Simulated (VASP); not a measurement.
# Fe (Im-3m) in VASP: further runs, part 2 of 2

VASP 6.6.1. The steps go on from the part before.

## (3) Single point, LDA, collinear spin, ferromagnetic start

INCAR reads:

```
PREC     = Accurate       # precision mode
ENCUT    = 520            # plane-wave cutoff, eV
EDIFF    = 1E-6           # SCF threshold, eV
ISMEAR   = -1             # smearing method
SIGMA    = 0.05           # smearing width, eV
LREAL    = False          # projectors in reciprocal space
LASPH    = True           # aspherical terms in the spheres
NELM     = 150            # most SCF steps
ALGO     = Normal         # electronic algorithm
ISIF     = 2              # what is computed and relaxed
LWAVE    = False          # write WAVECAR
LCHARG   = False          # write CHGCAR
ISPIN    = 2              # spin polarisation
MAGMOM   = 2.5            # initial moments
LORBIT   = 11             # projections on sites
LMAXMIX  = 4              # l up to which the mixer works
NBANDS   = 14             # bands
```

KPOINTS reads:

```
regular mesh
0
Gamma
  21 21 21
```

POSCAR reads:

```
Fe
1.0
   -1.3757097536      1.3757097536      1.3757097536
    1.3757097536     -1.3757097536      1.3757097536
    1.3757097536      1.3757097536     -1.3757097536
Fe
1
Direct
    0.0000000000      0.0000000000      0.0000000000
```

Potentials or basis: VASP PAW LDA potentials, release 64 (Fe).

Run with:

```sh
cat potpaw_LDA.64/Fe/POTCAR > POTCAR
mpirun -np 1 vasp_std > vasp.out
```

OUTCAR:

```text
PREC = Accurate
   ENCUT = 520
   EDIFF = 1E-6
   ISMEAR = -1
   LREAL = False
   LASPH = True
   NELM = 150
   ISIF = 2
   ISPIN = 2
   LORBIT = 11

 ion  position               nearest neighbor table
   1  0.000  0.000  0.000-

  LATTYP: Found a body centered cubic cell.
 ALAT       =     2.7514195072

  Lattice vectors:

 A1 = (  -1.3757097536,   1.3757097536,   1.3757097536)
 A2 = (   1.3757097536,  -1.3757097536,   1.3757097536)
 A3 = (   1.3757097536,   1.3757097536,  -1.3757097536)

Analysis of symmetry for initial positions (statically):
=====================================================================
 Subroutine PRICEL returns:
 Original cell was already a primitive cell.

 Routine SETGRP: Setting up the symmetry group for a
 body centered cubic supercell.

 Subroutine GETGRP returns: Found 48 space group operations
 (whereof 48 operations were pure point group operations)
 out of a pool of 48 trial point group operations.

The static configuration has the point symmetry O_h .

Analysis of symmetry for dynamics (positions and initial velocities):
=====================================================================
 Subroutine PRICEL returns:
 Original cell was already a primitive cell.

 Routine SETGRP: Setting up the symmetry group for a
 body centered cubic supercell.

 Subroutine GETGRP returns: Found 48 space group operations
 (whereof 48 operations were pure point group operations)
 out of a pool of 48 trial point group operations.

The dynamic configuration has the point symmetry O_h .

Analysis of structural, dynamic, and magnetic symmetry:
=====================================================================
 Subroutine PRICEL returns:
 Original cell was already a primitive cell.

 Routine SETGRP: Setting up the symmetry group for a
 body centered cubic supercell.

 Subroutine GETGRP returns: Found 48 space group operations
 (whereof 48 operations were pure point group operations)
 out of a pool of 48 trial point group operations.

The overall configuration has the point symmetry O_h .

 Subroutine INISYM returns: Found 48 space group operations
 (whereof 48 operations are pure point group operations),
 and found     1 'primitive' translations

[... 151 lines left out ...]
      1      -2.3971      1.00000
      2       4.1984      1.00000
      3       4.1984      1.00000
      4       4.1984      1.00000
      5       5.7444      1.00000
      6       5.7444      1.00000
      7      32.3568      0.00000
      8      32.3568      0.00000
      9      32.3568      0.00000
     10      38.0921      0.00000
     11      38.0921      0.00000
     12      40.7655      0.00000
     13      40.7655      0.00000
     14      40.7655      0.00000
[... 379 lines left out ...]
      3       3.8285      1.00000
      4       5.4133      1.00000
      5       5.7596      1.00000
      6       5.9223      1.00000
      7      24.0622      0.00000
      8      26.9866      0.00000
      9      31.1640      0.00000
     10      32.9266      0.00000
     11      37.4850      0.00000
     12      38.5996      0.00000
     13      43.9858      0.00000
     14      44.6439      0.00000

 [... further k-points ...]

 spin component 2

 k-point     1 :       0.0000    0.0000    0.0000
  band No.  band energies     occupation
      1      -2.0170      1.00000
      2       5.7970      1.00000
      3       5.7970      1.00000
      4       5.7970      1.00000
      5       7.8573      0.00000
      6       7.8573      0.00000
      7      32.5361      0.00000
      8      32.5361      0.00000
      9      32.5361      0.00000
     10      38.5744      0.00000
     11      38.5744      0.00000
     12      41.5550      0.00000
     13      41.5550      0.00000
     14      41.5550      0.00000
[... 379 lines left out ...]
      3       5.3228      1.00000
      4       7.3948      0.00000
      5       7.4555      0.00000
      6       8.0384      0.00000
      7      24.7995      0.00000
      8      27.5495      0.00000
      9      31.8221      0.00000
     10      33.3647      0.00000
     11      38.0214      0.00000
     12      39.1847      0.00000
     13      44.4629      0.00000
     14      45.2634      0.00000

 [... further k-points ...]
[... 5 lines left out ...]
  --------------------------------------------------------------------------------------
  -------------------------------------------------------------------------------------
  Total       -0.0648215     -0.0648215     -0.0648215      0.0000000      0.0000000      0.0000000
  in kB       -9.9721562     -9.9721562     -9.9721562      0.0000000      0.0000000      0.0000000
  external PRESSURE =      -9.9721562 kB  Pullay stress =       0.0000000 kB

 VOLUME and BASIS-vectors are now :
 -----------------------------------------------------------------------------
  energy-cutoff  :      520.00
  volume of cell :       10.41
      direct lattice vectors                 reciprocal lattice vectors
    -1.375709754  1.375709754  1.375709754     0.000000000  0.363448757  0.363448757
     1.375709754 -1.375709754  1.375709754     0.363448757  0.000000000  0.363448757
     1.375709754  1.375709754 -1.375709754     0.363448757  0.363448757  0.000000000

 POSITION                                       TOTAL-FORCE (eV/Angst)
 -----------------------------------------------------------------------------------
      0.00000      0.00000      0.00000        -0.000000     -0.000000     -0.000000
 -----------------------------------------------------------------------------------
    total drift:                                0.000000     -0.000000      0.000000

  FREE ENERGIE OF THE ION-ELECTRON SYSTEM (eV)
  ---------------------------------------------------
  free  energy   TOTEN  =        -9.2286878449 eV

  energy  without entropy=       -9.2205395797  energy(sigma->0) =       -9.22461371

 total charge

# of ion       s       p       d       tot
------------------------------------------
    1        0.527   0.615   6.332   7.473

 magnetization (x)

# of ion       s       p       d       tot
------------------------------------------
    1       -0.009  -0.032   1.978   1.938
```

OSZICAR:

```text
N       E                     dE             d eps       ncg     rms          rms(c)
DAV:   1     0.201263477987E+02    0.20126E+02   -0.38205E+03 17918   0.733E+02
DAV:   2    -0.950785470612E+01   -0.29634E+02   -0.27353E+02 17498   0.131E+02
DAV:   3    -0.103696127930E+02   -0.86176E+00   -0.85275E+00 19358   0.230E+01
DAV:   4    -0.103724208179E+02   -0.28080E-02   -0.28078E-02 18758   0.118E+00
DAV:   5    -0.103724344806E+02   -0.13663E-04   -0.13662E-04 19544   0.840E-02    0.128E+01
DAV:   6    -0.931015910063E+01    0.10623E+01   -0.90049E+00 21242   0.380E+01    0.460E+00
DAV:   7    -0.924886202493E+01    0.61297E-01   -0.43573E-01 20018   0.837E+00    0.299E+00
DAV:   8    -0.923794678040E+01    0.10915E-01   -0.40953E-03 18702   0.388E-01    0.133E+00
DAV:   9    -0.922877629635E+01    0.91705E-02   -0.51148E-03 21624   0.380E-01    0.283E-01
DAV:  10    -0.922866250621E+01    0.11379E-03   -0.17712E-04 20032   0.151E-01    0.612E-02
DAV:  11    -0.922868447421E+01   -0.21968E-04   -0.61064E-05 19868   0.742E-02    0.259E-02
DAV:  12    -0.922868679005E+01   -0.23158E-05   -0.18810E-06 13202   0.161E-02    0.965E-03
DAV:  13    -0.922868790961E+01   -0.11196E-05   -0.88324E-07 11552   0.814E-03    0.630E-03
DAV:  14    -0.922868784493E+01    0.64678E-07   -0.16198E-07  8596   0.409E-03
   1 F= -.92286878E+01 E0= -.92246137E+01  d E =-.814827E-02  mag=     1.9715
```

Wall time 38 s (1 thread of AMD EPYC 9R45 (Zen 5), shared host); peak memory 0.14 GiB.

Results:

```
Free energy                                           : -9.2287 eV
Pressure                                              : -1.0 GPa
Band gap on the k mesh                                : zero (filled and empty bands overlap)
Net moment                                            : 1.97 μB per cell
Site moments                                          : Fe +1.94 μB
Valence electrons inside the program's atomic spheres : Fe 7.47
```

Levels at points of the mesh, in eV from the Fermi level:
Spin up:
| k point | band 3 | band 4 | band 5 | band 6 | band 7 | band 8 |
| --- | --- | --- | --- | --- | --- | --- |
| (0.00, 0.00, 0.00) | -2.51 | -2.51 | -0.97 | -0.97 | 25.65 | 25.65 |
Spin down:
| k point | band 1 | band 2 | band 3 | band 4 | band 5 | band 6 | band 7 | band 8 |
| --- | --- | --- | --- | --- | --- | --- | --- | --- |
| (0.00, 0.00, 0.00) | -8.73 | -0.91 | -0.91 | -0.91 | 1.15 | 1.15 | 25.83 | 25.83 |

## (4) Single point, r2SCAN+D3(BJ), collinear spin, ferromagnetic start

POSCAR is that of step 3.

INCAR.step1 reads:

```
SYSTEM = Fe
  ALGO = Normal
  EDIFF = 1E-4
  ENCUT = 520
  GGA = PE
  ISMEAR = -1
  ISPIN = 2
  LASPH = .True.
  LCHARG = .False.
  LMAXMIX = 4
  LREAL = .False.
  LWAVE = .True.
  MAGMOM = 2.5
  NBANDS = 14
  NELM = 150
  PREC = Accurate
  SIGMA = 0.05
```

INCAR.step2 reads:

```
SYSTEM = Fe
  ALGO = Normal
  EDIFF = 1E-6
  ENCUT = 520
  ISIF = 2
  ISMEAR = -1
  ISPIN = 2
  ISTART = 1
  IVDW = 12
  LASPH = .True.
  LCHARG = .False.
  LMAXMIX = 4
  LMIXTAU = .True.
  LORBIT = 11
  LREAL = .False.
  LWAVE = .False.
  MAGMOM = 2.5
  METAGGA = R2SCAN
  NBANDS = 14
  NELM = 150
  PREC = Accurate
  SIGMA = 0.05
  VDW_A1 = 0.49484001
  VDW_A2 = 5.73083694
  VDW_S6 = 1.0
  VDW_S8 = 0.78981345
```

KPOINTS reads:

```
k-points
0
Gamma
  21 21 21
  0 0 0
```

Potentials or basis: VASP PAW PBE potentials, release 64 (Fe).

Run with:

```sh
cat potpaw_PBE.64/Fe/POTCAR > POTCAR
cp INCAR.step1 INCAR
mpirun -np 1 vasp_std > vasp.out
cp INCAR.step2 INCAR
mpirun -np 1 vasp_std > vasp.out
```

It took 3 min on 1 thread of AMD EPYC 9R45 (Zen 5), shared host; peak memory 0.16 GiB.

The run converged. Its results:

```
Free energy                                           : -14.4411 eV
Pressure                                              : 22.7 GPa
Net moment                                            : 2.43 μB per cell
Site moments                                          : Fe +2.46 μB
Valence electrons inside the program's atomic spheres : Fe 7.48
Dispersion energy per atom                            : -0.183 eV
```

Levels at points of the mesh, in eV from the Fermi level:
Spin up:
```tsv
k point	band 1	band 2	band 3	band 4	band 5	band 6	band 7	band 8	band 9	band 10
(0.00, 0.00, 0.00)	-8.98	-2.89	-2.89	-2.89	-1.46	-1.46	27.18	27.18	27.18	32.85
```
Spin down:
| k point | band 1 | band 2 | band 3 | band 4 | band 5 | band 6 | band 7 |
| --- | --- | --- | --- | --- | --- | --- | --- |
| (0.00, 0.00, 0.00) | -9.53 | 0.17 | 0.17 | 0.17 | 2.75 | 2.75 | 26.84 |

Caveat: the cell stands under pressure; the PAW data sets were made with another functional, which shifts forces and pressure a little.

## (5) Relaxation of cell and atoms, LDA, collinear spin, ferromagnetic start

This run uses another cell than the first one, of 10.39 Å³/atom.

INCAR reads:

```
SYSTEM = Fe
PREC     = Accurate       ! precision mode
ENCUT    = 600            ! plane-wave cutoff, eV
EDIFF    = 1E-6           ! SCF threshold, eV
ISMEAR   = -1             ! smearing method
SIGMA    = 0.05           ! smearing width, eV
LREAL    = .False.        ! projectors in reciprocal space
LASPH    = .True.         ! aspherical terms in the spheres
NELM     = 150            ! most SCF steps
ALGO     = Normal         ! electronic algorithm
ISIF     = 3              ! what is computed and relaxed
LWAVE    = .False.        ! write WAVECAR
LCHARG   = .False.        ! write CHGCAR
ISPIN    = 2              ! spin polarisation
MAGMOM   = 2.5            ! initial moments
LORBIT   = 11             ! projections on sites
LMAXMIX  = 4              ! l up to which the mixer works
GGA      = CA             ! functional
IBRION   = 2              ! ionic algorithm
NSW      = 60             ! ionic steps
EDIFFG   = -0.005         ! ionic threshold
```

KPOINTS reads:

```
regular mesh
0
Gamma
  21 21 21
  0 0 0
```

POSCAR reads:

```
Fe
1.0
   -1.3745838961      1.3745838961      1.3745838961
    1.3745838961     -1.3745838961      1.3745838961
    1.3745838961      1.3745838961     -1.3745838961
Fe
1
Direct
    0.0000000000      0.0000000000      0.0000000000
```

Potentials or basis: VASP PAW LDA potentials, release 64 (Fe).

Run with:

```sh
cat potpaw_LDA.64/Fe/POTCAR > POTCAR
mpirun -np 1 vasp_std > vasp.out
```

OUTCAR:

```text
SYSTEM = Fe
   PREC = Accurate
   ENCUT = 600
   EDIFF = 1E-6
   ISMEAR = -1
   LREAL = .False.
   LASPH = .True.
   NELM = 150
   ISIF = 3
   ISPIN = 2
   LORBIT = 11
   GGA = CA
   IBRION = 2
   NSW = 60
   EDIFFG = -0.005

 ion  position               nearest neighbor table
   1  0.000  0.000  0.000-

  LATTYP: Found a body centered cubic cell.
 ALAT       =     2.7491677922

  Lattice vectors:

 A1 = (  -1.3745838961,   1.3745838961,   1.3745838961)
 A2 = (   1.3745838961,  -1.3745838961,   1.3745838961)
 A3 = (   1.3745838961,   1.3745838961,  -1.3745838961)

Analysis of symmetry for initial positions (statically):
=====================================================================
 Subroutine PRICEL returns:
 Original cell was already a primitive cell.

 Routine SETGRP: Setting up the symmetry group for a
 body centered cubic supercell.

 Subroutine GETGRP returns: Found 48 space group operations
[... 265 lines left out ...]

 k-point     1 :       0.0000    0.0000    0.0000
  band No.  band energies     occupation
      1      -2.3733      1.00000
      2       4.2391      1.00000
      3       4.2391      1.00000
      4       4.2391      1.00000
      5       5.7952      1.00000
      6       5.7952      1.00000
      7      32.4484      0.00000
      8      32.4484      0.00000
      9      32.4484      0.00000
[... 265 lines left out ...]
 k-point    24 :       0.1905    0.0952    0.0000
  band No.  band energies     occupation
      1       0.0985      1.00000
      2       3.6347      1.00000
      3       3.8665      1.00000
      4       5.4618      1.00000
      5       5.8103      1.00000
      6       5.9745      1.00000
      7      24.1619      0.00000
      8      27.0880      0.00000
      9      31.2928      0.00000

 [... further k-points ...]

 spin component 2

 k-point     1 :       0.0000    0.0000    0.0000
  band No.  band energies     occupation
      1      -1.9929      1.00000
      2       5.8304      1.00000
      3       5.8304      1.00000
      4       5.8304      1.00000
      5       7.9017      0.00000
      6       7.9017      0.00000
      7      32.6289      0.00000
      8      32.6289      0.00000
      9      32.6289      0.00000
[... 304 lines left out ...]
  FREE ENERGIE OF THE ION-ELECTRON SYSTEM (eV)
  ---------------------------------------------------
  free  energy   TOTEN  =        -9.2285217526 eV

  energy  without entropy=       -9.2203417373  energy(sigma->0) =       -9.22443174

 reached required accuracy - stopping structural energy minimisation

 total charge

# of ion       s       p       d       tot
------------------------------------------
    1        0.529   0.619   6.337   7.484

 magnetization (x)

# of ion       s       p       d       tot
------------------------------------------
    1       -0.008  -0.032   1.970   1.930
```

OSZICAR:

```text
N       E                     dE             d eps       ncg     rms          rms(c)
DAV:   1     0.170694744229E+02    0.17069E+02   -0.45333E+03 10577   0.127E+03
DAV:   2    -0.100129515648E+02   -0.27082E+02   -0.25701E+02 10423   0.140E+02
[... 22 lines left out ...]
DAV:   1    -0.922900173674E+01   -0.53140E-03   -0.11698E-02 10741   0.209E+00    0.207E-01
DAV:   2    -0.922856615343E+01    0.43558E-03   -0.43503E-03 10841   0.108E+00    0.157E-01
DAV:   3    -0.922853173903E+01    0.34414E-04   -0.19158E-04 10989   0.246E-01    0.692E-02
DAV:   4    -0.922852637939E+01    0.53596E-05   -0.18989E-06  9314   0.235E-02    0.146E-02
DAV:   5    -0.922852172665E+01    0.46527E-05   -0.55702E-06 11015   0.220E-02    0.201E-03
DAV:   6    -0.922852175260E+01   -0.25944E-07   -0.31979E-08  5174   0.215E-03
   3 F= -.92285218E+01 E0= -.92244317E+01  d E =-.286922E-04  mag=     1.9636
```

CONTCAR:

```text
Fe
   1.00000000000000
    -1.3737404754731575    1.3737404754731575    1.3737404754731575
     1.3737404754731575   -1.3737404754731575    1.3737404754731575
     1.3737404754731575    1.3737404754731575   -1.3737404754731575
  Fe
     1
Direct
     0.0000000000000000    0.0000000000000000    0.0000000000000000

  0.00000000E+00  0.00000000E+00  0.00000000E+00
```

Run time: 58 s. Hardware: 1 thread of AMD EPYC 9R45 (Zen 5), shared host; peak memory 0.15 GiB.

What came out:

| Quantity | Value |
| --- | --- |
| Free energy | -9.2285 eV |
| Relaxed volume | 10.37 Å³/atom |
| Relaxed cell | a = 2.379 Å, b = 2.379 Å, c = 2.379 Å, α = 109.47°, β = 109.47°, γ = 109.47° |
| Space group after relaxing (to 0.1 Å) | Im-3m (No. 229) |
| Energy gained by relaxing | 0.0 meV/atom |
| Ionic steps | 3 |
| Pressure after relaxing | 0.0 GPa |
| Band gap on the k mesh | zero (filled and empty bands overlap) |
| Net moment | 1.96 μB per cell |
| Site moments | Fe +1.93 μB |
| Valence electrons inside the program's atomic spheres | Fe 7.48 |

Final structure:
```cif
data_structure
_symmetry_space_group_name_H-M 'P 1'
_symmetry_Int_Tables_number 1
_cell_length_a 2.3794
_cell_length_b 2.3794
_cell_length_c 2.3794
_cell_angle_alpha 109.471
_cell_angle_beta 109.471
_cell_angle_gamma 109.471
_cell_volume 10.37
loop_
_atom_site_label
_atom_site_type_symbol
_atom_site_fract_x
_atom_site_fract_y
_atom_site_fract_z
_atom_site_occupancy
Fe1 Fe 0.00000 0.00000 0.00000 1
```

## (6) The runs side by side

```tsv
task	level	potentials or basis	cell	cutoff (eV)	gap on the mesh (eV)	pressure (GPa)	moment (μB)
single point	LDA	VASP PAW LDA potentials, release 64 (Fe)	a = 2.383 Å, angles 109.5°, 1 atom	520	none	-1.0	1.97
single point	r2SCAN+D3(BJ)	VASP PAW PBE potentials, release 64 (Fe)	a = 2.383 Å, angles 109.5°, 1 atom	520	none	22.7	2.43
relaxation of cell and atoms	LDA	VASP PAW LDA potentials, release 64 (Fe)	relaxed from a = 2.381 Å, angles 109.5°, 1 atom	600	none	0.0	1.96
```

Alike in all rows: spin collinear, ferromagnetic start; k mesh 21 × 21 × 21; smearing fermi-dirac 0.05 eV.

Caveats: the cell stands under pressure (at least some runs); the PAW data sets were made with another functional, which shifts forces and pressure a little (at least some runs).

Total energies depend on the potentials used, so only differences within one code and one set of settings carry meaning.
